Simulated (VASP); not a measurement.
# W (Fm-3m) in VASP: notebook

The runs below take W through single point, with PBE.

All numbers are computed with VASP 6.6.1; they aren't measurements. Logs are shortened: lines on timing, memory, paths and dates and some standing lists are left out, and cuts for length are marked.

## Step 1: The cell of the first run

Symmetry: Fm-3m, No. 225, cubic system. Conventional cell: a = 4.036 Å, b = 4.036 Å, c = 4.036 Å, α = 90.00°, β = 90.00°, γ = 90.00°. W (site symmetry m-3m) has 12 W at 2.85 Å within 3.8 Å.

This isn't the form of W at room conditions, which is bcc.

## Step 2: Single point, PBE (16.44 Å³/atom)

Contents of INCAR:

```
PREC = Accurate
ENCUT = 500
EDIFF = 1E-6
ISMEAR = 0
SIGMA = 0.05
LREAL = F
LASPH = T
NELM = 120
ALGO = Normal
ISIF = 2
LWAVE = F
LCHARG = F
GGA = PE
NBANDS = 13
GGA_COMPAT = F
```

Contents of KPOINTS:

```
regular mesh
0
Gamma
  18 18 18
```

Contents of POSCAR:

```
W
1.0
    0.0000000000      2.0179926977      2.0179926977
    2.0179926977      0.0000000000      2.0179926977
    2.0179926977      2.0179926977      0.0000000000
W
1
Direct
    0.0000000000      0.0000000000      0.0000000000
```

Potentials or basis: VASP PAW PBE potentials, release 64 (W_sv).

Command:

```sh
> cat potpaw_PBE.64/W_sv/POTCAR > POTCAR
> mpirun -np 1 vasp_std > vasp.out
```

OUTCAR:

```text
PREC = Accurate
   ENCUT = 500
   EDIFF = 1E-6
   ISMEAR = 0
   LREAL = F
   LASPH = T
   NELM = 120
   ISIF = 2
   GGA = PE

 ion  position               nearest neighbor table
   1  0.000  0.000  0.000-

  LATTYP: Found a face centered cubic cell.
 ALAT       =     4.0359853954

  Lattice vectors:

 A1 = (   0.0000000000,   2.0179926977,   2.0179926977)
 A2 = (   2.0179926977,   0.0000000000,   2.0179926977)
 A3 = (   2.0179926977,   2.0179926977,   0.0000000000)

Analysis of symmetry for initial positions (statically):
=====================================================================
 Subroutine PRICEL returns:
 Original cell was already a primitive cell.

 Routine SETGRP: Setting up the symmetry group for a
 face centered cubic supercell.

 Subroutine GETGRP returns: Found 48 space group operations
 (whereof 48 operations were pure point group operations)
 out of a pool of 48 trial point group operations.

The static configuration has the point symmetry O_h .

Analysis of symmetry for dynamics (positions and initial velocities):
=====================================================================
 Subroutine PRICEL returns:
 Original cell was already a primitive cell.

 Routine SETGRP: Setting up the symmetry group for a
 face centered cubic supercell.

 Subroutine GETGRP returns: Found 48 space group operations
 (whereof 48 operations were pure point group operations)
 out of a pool of 48 trial point group operations.

The dynamic configuration has the point symmetry O_h .

 Subroutine INISYM returns: Found 48 space group operations
 (whereof 48 operations are pure point group operations),
 and found     1 'primitive' translations

----------------------------------------------------------------------------------------

                                     Primitive cell

  volume of cell :      16.4357

  direct lattice vectors                    reciprocal lattice vectors
     0.000000000  2.017992698  2.017992698    -0.247770966  0.247770966  0.247770966
     2.017992698  0.000000000  2.017992698     0.247770966 -0.247770966  0.247770966
     2.017992698  2.017992698  0.000000000     0.247770966  0.247770966 -0.247770966

  length of vectors
     2.853872642  2.853872642  2.853872642     0.429151902  0.429151902  0.429151902

  position of ions in fractional coordinates (direct lattice)
     0.000000000  0.000000000  0.000000000

  ion indices of the primitive-cell ions
   primitive index   ion index
                 1           1

----------------------------------------------------------------------------------------

 KPOINTS: regular mesh

Automatic generation of k-mesh.
 Grid dimensions read from file:
 generate k-points for:   18   18   18

 Generating k-lattice:

  Cartesian coordinates                     Fractional coordinates (reciprocal lattice)
    -0.013765054  0.013765054  0.013765054     0.055555556  0.000000000  0.000000000
     0.013765054 -0.013765054  0.013765054     0.000000000  0.055555556  0.000000000
     0.013765054  0.013765054 -0.013765054     0.000000000  0.000000000  0.055555556

  Length of vectors
     0.023841772  0.023841772  0.023841772

  Shift w.r.t. Gamma in fractional coordinates (k-lattice)
     0.000000000  0.000000000  0.000000000

 Subroutine IBZKPT returns following result:
 ===========================================

 Found    195 irreducible k-points:

 Following reciprocal coordinates:
            Coordinates               Weight
  0.000000  0.000000  0.000000      1.000000
  0.055556  0.000000  0.000000      8.000000
  0.111111  0.000000  0.000000      8.000000
  0.166667  0.000000  0.000000      8.000000
  0.222222  0.000000  0.000000      8.000000
  0.277778  0.000000  0.000000      8.000000
[... 16 lines left out ...]
 -0.277778  0.055556  0.000000     24.000000
 -0.222222  0.055556  0.000000     24.000000
 [... further k-points ...]
   k-points           NKPTS =    195   k-points in BZ     NKDIM =    195   number of bands    NBANDS=     13
   number of dos      NEDOS =    301   number of ions     NIONS =      1
   total plane-waves  NPLWV =  13824
   dimension x,y,z NGX =    24 NGY =   24 NGZ =   24
   dimension x,y,z NGXF=    48 NGYF=   48 NGZF=   48
   ions per type =               1
   NGX,Y,Z   is equivalent  to a cutoff of  13.98, 13.98, 13.98 a.u.
   NGXF,Y,Z  is equivalent  to a cutoff of  27.96, 27.96, 27.96 a.u.
 SYSTEM =  unknown system
   PREC   = accura    normal or accurate (medium, high low for compatibility)
   ISTART =      0    job   : 0-new  1-cont  2-samecut
   ICHARG =      2    charge: 1-file 2-atom 10-const
   ISPIN  =      1    spin polarized calculation?
   LNONCOLLINEAR =      F non collinear calculations
   LSORBIT =      F    spin-orbit coupling
   LASPH  =      T    aspherical Exc in radial PAW
   ENCUT  =  500.0 eV  36.75 Ry    6.06 a.u.   5.20  5.20  5.20*2*pi/ulx,y,z
   NELM   =    120;   NELMIN=  2; NELMDL= -5     # of ELM steps
   EDIFF  = 0.1E-05   stopping-criterion for ELM
   LREAL  =      F    real-space projection
   EDIFFG = 0.1E-04   stopping-criterion for IOM
   NSW    =      0    number of steps for IOM
   IBRION =     -1    ionic relax: 0-MD 1-quasi-New 2-CG
   NFREE  =      0    steps in history (QN), initial steepest desc. (CG)
   ISIF   =      2    stress and relaxation
   ISYM   =      2    0-nonsym 1-usesym 2-fastsym
   POTIM  = 0.5000    time-step for ionic-motion
   TEBEG  =    0.0;   TEEND  =   0.0 temperature during run
   PSTRESS=    0.0 pullay stress
   NELECT =      14.0000    total number of electrons
   NUPDOWN=      -1.0000    fix difference up-down
   EMIN   =  10.00;   EMAX   =-10.00  energy-range for DOS
   EFERMI =   0.00;   METHOD = LEGACY
   ISMEAR =     0;   SIGMA  =   0.05  broadening in eV -4-tet -1-fermi 0-gaus
   EFERMI_NEDOS =   21; number of points for ismear=-14 and -15
   IALGO  =     38    algorithm
   IMIX   =      4    mixing-type and parameters
     AMIX     =   0.40;   BMIX     =  1.00
     AMIX_MAG =   1.60;   BMIX_MAG =  1.00
  volume/ion in A,a.u.               =      16.44       110.91
  Fermi-wavevector in a.u.,A,eV,Ry     =   1.551867  2.932604 32.766804  2.408292
  Thomas-Fermi vector in A             =   2.656325
   LORBIT       =      0    0 simple, 1 ext, 2 COOP (PROOUT), +10 PAW based schemes
   GGA     = PE    functional components
   LHFCALC =     F    Hartree Fock is set to
   AEXX    =    0.0000 exact exchange contribution
   IVDW    =     0    specifies the selected vdW correction
   LEPSILON=     F    determine dielectric tensor
   LRPA    =     F    only Hartree local field effects (RPA)
 non-spin polarized calculation
 Gauss-broadening in eV      SIGMA  =   0.05
  energy-cutoff  :      500.00
  volume of cell :       16.44
 maximum number of plane-waves:       444
 NGX is ok and might be reduce to    24

 number of electron      14.0000002 magnetization

 Free energy of the ion-electron system (eV)
  ---------------------------------------------------
  ext. energy  EPLUGINS =         0.00000000
  ---------------------------------------------------
  free energy    TOTEN  =       -12.47253962 eV

  energy without entropy =      -12.47078210  energy(sigma->0) =      -12.47166086

 E-fermi :  10.4527     XC(G=0): -13.4279

 val. band max:       10.4420278327   @ k =   0.2778   0.0556   0.0000
 cond. band min:      10.4576594591   @ k =  -0.3889   0.3889   0.0556
 fundamental gap:      0.0156316264
 Fermi energy:        10.4527077162

 k-point     1 :       0.0000    0.0000    0.0000
  band No.  band energies     occupation
      1     -63.2115      2.00000
      2     -26.8438      2.00000
      3     -26.8438      2.00000
      4     -26.8438      2.00000
      5       1.4841      2.00000
      6       9.9116      2.00000
      7       9.9116      2.00000
      8       9.9116      2.00000
      9      13.0301      0.00000
     10      13.0301      0.00000
     11      23.2532      0.00000
     12      28.4651      0.00000
     13      28.4651      0.00000

 k-point     2 :       0.0556    0.0000    0.0000
  band No.  band energies     occupation
      1     -63.2083      2.00000
      2     -26.8806      2.00000
      3     -26.8485      2.00000
      4     -26.8485      2.00000
      5       1.6199      2.00000
      6       9.8052      2.00000
      7       9.9756      2.00000
      8       9.9756      2.00000
      9      12.9708      0.00000
     10      12.9708      0.00000
     11      23.5278      0.00000
     12      27.8469      0.00000
     13      28.7200      0.00000

 k-point     3 :       0.1111    0.0000    0.0000
  band No.  band energies     occupation
      1     -63.1992      2.00000
      2     -26.9856      2.00000
      3     -26.8619      2.00000
      4     -26.8619      2.00000
      5       2.0128      2.00000
      6       9.5304      2.00000
      7      10.1425      2.00000
      8      10.1425      2.00000
      9      12.8369      0.00000
     10      12.8369      0.00000
     11      24.2648      0.00000
     12      26.6868      0.00000
     13      29.4589      0.00000
[... 305 lines left out ...]
 k-point    23 :      -0.2778    0.0556    0.0000
  band No.  band energies     occupation
      1     -63.1419      2.00000
      2     -27.5928      2.00000
      3     -26.9824      2.00000
      4     -26.9316      2.00000
      5       4.3471      2.00000
      6       8.9223      2.00000
      7      10.1265      2.00000
      8      10.2947      1.99999
      9      13.1113      0.00000
     10      14.1823      0.00000
     11      22.9843      0.00000
     12      26.9779      0.00000
     13      31.8302      0.00000

 k-point    24 :      -0.2222    0.0556    0.0000
  band No.  band energies     occupation
      1     -63.1599      2.00000
      2     -27.4035      2.00000
      3     -26.9549      2.00000
      4     -26.9044      2.00000
      5       3.6948      2.00000
      6       8.8167      2.00000
      7      10.3213      1.99980
      8      10.4703      0.61829
      9      12.5471      0.00000
     10      13.5731      0.00000
     11      23.8864      0.00000
     12      27.2714      0.00000
     13      31.5152      0.00000

 [... further k-points ...]

------------------------ aborting loop because EDIFF is reached ----------------------------------------

  FORCE on cell =-STRESS in cart. coord.  units (eV):
  Direction    XX          YY          ZZ          XY          YZ          ZX
  --------------------------------------------------------------------------------------
  -------------------------------------------------------------------------------------
  Total        0.0761547      0.0761547      0.0761547      0.0000000     -0.0000000      0.0000000
  in kB        7.4236701      7.4236701      7.4236701      0.0000000     -0.0000000      0.0000000
  external PRESSURE =       7.4236701 kB  Pullay stress =       0.0000000 kB

 VOLUME and BASIS-vectors are now :
 -----------------------------------------------------------------------------
  energy-cutoff  :      500.00
  volume of cell :       16.44
      direct lattice vectors                 reciprocal lattice vectors
     0.000000000  2.017992698  2.017992698    -0.247770966  0.247770966  0.247770966
     2.017992698  0.000000000  2.017992698     0.247770966 -0.247770966  0.247770966
     2.017992698  2.017992698  0.000000000     0.247770966  0.247770966 -0.247770966

 POSITION                                       TOTAL-FORCE (eV/Angst)
 -----------------------------------------------------------------------------------
      0.00000      0.00000      0.00000        -0.000000      0.000000     -0.000000
 -----------------------------------------------------------------------------------
    total drift:                                0.000000      0.000000      0.000000

  FREE ENERGIE OF THE ION-ELECTRON SYSTEM (eV)
  ---------------------------------------------------
  free  energy   TOTEN  =       -12.4725396177 eV

  energy  without entropy=      -12.4707821045  energy(sigma->0) =      -12.47166086
```

It took 18 s on 1 thread of Intel Xeon 8481C, shared host; peak memory 0.17 GiB.

What came out:

* Free energy: -12.4725 eV
* Pressure: 0.7 GPa
* Band gap on the k mesh: zero (bands 7 and 8 overlap by 3.60 eV)

Levels at points of the mesh, in eV from the Fermi level:
```tsv
k point	band 4	band 5	band 6	band 7	band 8	band 9	band 10	band 11
(0.00, 0.00, 0.00)	-37.30	-8.97	-0.54	-0.54	-0.54	2.58	2.58	12.80
(0.50, 0.00, 0.00)	-37.45	-5.58	-0.76	-0.76	0.64	5.05	5.05	10.28
(0.50, 0.50, 0.00)	-37.71	-5.46	-4.49	3.05	5.01	5.77	5.77	11.74
```

Caveat: spin-orbit coupling is left out, which moves the levels of the heavy elements.

## Step 3: Single point, PBE (17.10 Å³/atom)

This run uses another cell than the first one, of 17.10 Å³/atom.

INCAR is that of step 2.

KPOINTS is that of step 2.

Contents of POSCAR:

```
W
1.0
    0.0000000000      2.0449559711      2.0449559711
    2.0449559711      0.0000000000      2.0449559711
    2.0449559711      2.0449559711      0.0000000000
W
1
Direct
    0.0000000000      0.0000000000      0.0000000000
```

Potentials or basis: VASP PAW PBE potentials, release 64 (W_sv).

Command:

```sh
> cat potpaw_PBE.64/W_sv/POTCAR > POTCAR
> mpirun -np 1 vasp_std > vasp.out
```

Wall time 31 s (1 thread of Intel Xeon 8481C, shared host); peak memory 0.17 GiB.

It converged, with:

```yaml
Free_energy: -12.4531 eV
Pressure: -9.9 GPa
Band_gap_on_the_k_mesh: zero (bands 7 and 8 overlap by 3.34 eV)
```

Levels at points of the mesh, in eV from the Fermi level:
```tsv
k point	band 5	band 6	band 7	band 8	band 9	band 10
(0.00, 0.00, 0.00)	-8.77	-0.50	-0.50	-0.50	2.44	2.44
(0.50, 0.00, 0.00)	-5.38	-0.71	-0.71	0.53	4.77	4.77
(0.50, 0.50, 0.00)	-5.20	-4.26	2.84	4.73	5.45	5.45
```

Caveat: the cell stands under tension; spin-orbit coupling is left out, which moves the levels of the heavy elements.
